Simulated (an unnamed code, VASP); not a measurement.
SnSe in VASP and in the unnamed code

INCAR

```
PREC     = Accurate       # precision mode
ENCUT    = 520            # plane-wave cutoff, eV
EDIFF    = 1E-6           # SCF threshold, eV
ISMEAR   = 0              # smearing method
SIGMA    = 0.05           # smearing width, eV
LREAL    = F              # projectors in reciprocal space
LASPH    = T              # aspherical terms in the spheres
NELM     = 60             # most SCF steps
ALGO     = Normal         # electronic algorithm
ISIF     = 2              # what is computed and relaxed
LWAVE    = F              # write WAVECAR
LCHARG   = F              # write CHGCAR
GGA      = PE             # functional
IVDW     = 12             # dispersion correction
NBANDS   = 17             # bands
```

File KPOINTS:

```
Automatic mesh
0
Gamma
  10 10 10
```

Contents of POSCAR:

```
SnSe
1.0
    0.0000000000      2.9887688397      2.9887688397
    2.9887688397      0.0000000000      2.9887688397
    2.9887688397      2.9887688397      0.0000000000
Sn Se
1 1
Direct
    0.0000000000      0.0000000000      0.0000000000
    0.4623590829      0.4623590829      0.5376409171
```

Input for the unnamed code:

```yaml
crystal:
  lattice:
    - [0.0, 2.9887688397, 2.9887688397]
    - [2.9887688397, 0.0, 2.9887688397]
    - [2.9887688397, 2.9887688397, 0.0]
  atoms:
    - { symbol: Sn, position: [0.0, 0.0, 0.0] }
    - { symbol: Se, position: [0.4623590829, 0.4623590829, 0.5376409171] }
basis:
  ecutwfc: 420
kpoints:
  mp_grid: { grid: [10, 10, 10] }
hamiltonian:
  xc: pbe
  dispersion: d3bj
scf:
  occupations: { method: gaussian, width: 0.05 }
output:
  forces: true
  stress: true
  eigenvalues: true
```

Alike in both runs: task single point; functional PBE; dispersion D3(BJ); k mesh 10 × 10 × 10; occupations gaussian, width 0.05 eV; no spin polarisation.

|  | VASP | unnamed code |
| --- | --- | --- |
| version | VASP 6.6.1 | unnamed code |
| potentials or method | VASP PAW PBE potentials, release 64 (Sn_d, Se) | scalar-relativistic, plane waves, PAW |
| plane-wave cutoff (eV) | 520 | 420 |
| valence electrons in the cell | 20 | 30 |

|  | VASP | unnamed code | unnamed code less VASP |
| --- | --- | --- | --- |
| gap on the k mesh at the Fermi level (eV) | 0.58 | 0.58 | +0.002 |
| least direct gap on the mesh (eV) | 0.64 | 0.64 | +0.001 |
| pressure (GPa) | 0.8 | 0.8 | 0.00 |
| traceless stress, the component that is largest in VASP (GPa) | 1.18 | 1.16 | -0.019 |
| rms of the force components (eV/Å) | 0.138 | 0.133 | -0.0049 |

Atom by atom the forces differ by 0.005 eV/Å (rms over components). VASP's potentials hold 20 valence electrons a cell and the unnamed code's 30, so a difference there can come from the potentials and not from the codes.

How long it took:

- unnamed code: 7.6 s of wall time on 2 threads of an AMD EPYC (Zen 3), started by `dft run input.yaml --threads 2 --pin off --max-ram 5120MiB --backend cpu --events-out ev --progress --plain --runs-dir out`.

Each run was timed once on a host shared with other jobs, which can slow it. A run may also have computed things that aren't shown. The unnamed code was a development build. These times show the scale of the cost.
